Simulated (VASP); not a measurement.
Runs of VASP 6.6.1 on BN. The structure is that of space group P6_3/mmc (No. 194), or close to it. The cells are those of the table. 

| task | cell | k mesh | cutoff (eV) | gap on the mesh (eV) | pressure (GPa) |
| --- | --- | --- | --- | --- | --- |
| single point | a = 2.401, b = 2.401, c = 6.890 Å, angles 90.0, 90.0, 120.0°, 4 atoms | 12 × 12 × 4 | 520 | 5.14 | 35.1 |
| relaxation of cell and atoms | relaxed to 50 GPa from a = 2.397, b = 2.397, c = 5.138 Å, angles 90.0, 90.0, 120.0°, 4 atoms | 12 × 12 × 6 | 600 | 4.47 | 50.0 |
| single point | a = 2.501, b = 2.501, c = 6.874 Å, angles 90.0, 90.0, 120.0°, 4 atoms | 12 × 12 × 4 | 520 | 4.93 | 0.4 |
| single point | a = 2.503, b = 2.503, c = 7.679 Å, angles 90.0, 90.0, 120.0°, 4 atoms | 12 × 12 × 4 | 520 | 4.85 | -0.7 |
| single point | a = 2.551, b = 2.551, c = 6.792 Å, angles 90.0, 90.0, 120.0°, 4 atoms | 12 × 12 × 4 | 520 | (a) | -12.7 |
| single point | a = 2.601, b = 2.601, c = 6.709 Å, angles 90.0, 90.0, 120.0°, 4 atoms | 12 × 12 × 4 | 520 | 4.66 | -23.7 |
| single point | a = 2.401, b = 2.401, c = 7.039 Å, angles 90.0, 90.0, 120.0°, 4 atoms | 12 × 12 × 4 | 520 | 5.13 | 34.3 |
| single point | a = 2.451, b = 2.451, c = 6.957 Å, angles 90.0, 90.0, 120.0°, 4 atoms | 12 × 12 × 4 | 520 | 5.05 | 15.9 |
| relaxation of cell and atoms | relaxed to 90 GPa from a = 2.372, b = 2.372, c = 4.688 Å, angles 90.0, 90.0, 120.0°, 4 atoms | 12 × 12 × 6 | 600 | (b) | 90.0 |
| relaxation of cell and atoms | relaxed to 25 GPa from a = 2.414, b = 2.414, c = 5.557 Å, angles 90.0, 90.0, 120.0°, 4 atoms | 12 × 12 × 4 | 600 | 4.58 | 25.0 |
| single point | a = 2.351, b = 2.351, c = 6.877 Å, angles 90.0, 90.0, 120.0°, 4 atoms | 12 × 12 × 4 | 520 | 5.18 | 58.1 |
| relaxation of cell and atoms | relaxed to 4 GPa from a = 2.433, b = 2.433, c = 6.455 Å, angles 90.0, 90.0, 120.0°, 4 atoms | 12 × 12 × 4 | 600 | 4.76 | 4.0 |

Alike in all rows: level r2SCAN; potentials or basis VASP PAW PBE potentials, release 64 (B, N); no spin polarisation; smearing gaussian 0.02 eV.

Fill in the values left out.

(a) 4.80; (b) 4.28.

Caveats: the PAW data sets were made with another functional, which shifts forces and pressure a little; the cell is relaxed towards a set pressure, so the run minimises the enthalpy, not the energy (at least some runs); the stress differs along the axes, from -0 to 53 GPa (at least some runs); the stress differs along the axes, from -19 to 0 GPa (at least some runs); the stress differs along the axes, from -36 to 0 GPa (at least some runs); the stress differs along the axes, from -1 to 52 GPa (at least some runs); the stress differs along the axes, from -1 to 24 GPa (at least some runs).

A k mesh can miss the band edges.

Wall time of the runs with 4 atoms in the input: r2SCAN single point (8 runs), 52 s to 2.1 min each; r2SCAN cell relaxation (4 runs), 9.5 to 18 min each. They ran on one MPI rank of Intel Xeon 6975P-C (Granite Rapids). Launch command: `mpirun -np 1 vasp_std > vasp.out`. The times give a sense of scale, and aren't a controlled comparison. The hosts were shared with other jobs.
